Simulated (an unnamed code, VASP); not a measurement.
La2SnO4: VASP beside the unnamed code

```
CELL_PARAMETERS angstrom
1.94553 1.12325 9.06373
-1.94553 1.12325 9.06373
0.00000 -2.24651 9.06373
ATOMIC_POSITIONS crystal
La 0.22499 0.22499 0.22499
La 0.77501 0.77501 0.77501
Sn 0.00000 0.00000 0.00000
O 0.13372 0.13372 0.13372
O 0.86628 0.86628 0.86628
O 0.38631 0.38631 0.38631
O 0.61369 0.61369 0.61369
```

Change from the starting cell: species swapped into the BaCu4As2 type (R-3m, No. 166).

Alike in both runs: functional PBE; k mesh 3 × 3 × 3; occupations gaussian, width 0.15 eV; no spin polarisation.

The unnamed code relaxed the structure, and its values are those at the end. VASP's run is a single point on that final structure, the one shown.

|  | VASP | unnamed code |
| --- | --- | --- |
| version | VASP 6.6.1 | unnamed code |
| potentials or method | VASP PAW PBE potentials, release 64 (La, Sn_d, O) | scalar-relativistic, plane waves, PAW |
| plane-wave cutoff (eV) | 520 | 420 |
| valence electrons in the cell | 60 | 60 |

VASP gave:

* gap on the k mesh at the Fermi level (eV): 1.56
* least direct gap on the mesh (eV): 2.00
* pressure (GPa): -0.5
* rms of the force components (eV/Å): 0.005

Estimate the unnamed code's values.

gap on the k mesh at the Fermi level (eV): 1.56; least direct gap on the mesh (eV): 2.01; pressure (GPa): -0.3; rms of the force components (eV/Å): 0.008.

The functional is the same, so the differences come from potentials, cutoffs and numerics.

The k mesh is coarse, so the values compare programs but aren't converged. Spin-orbit coupling is off throughout.

Time and hardware:

- unnamed code: 17 s of wall time on 1 thread of an AMD EPYC 9R45 (Zen 5), started by `dft run input.yaml --threads 1 --pin off --max-ram 2560MiB --backend cpu --events-out ev --progress --plain --runs-dir out`.

Each time is that of a single run on a shared host, so it is rough. The unnamed code's time covers its whole relaxation, of 14 steps. The unnamed code was a development build. These times show the scale of the cost.
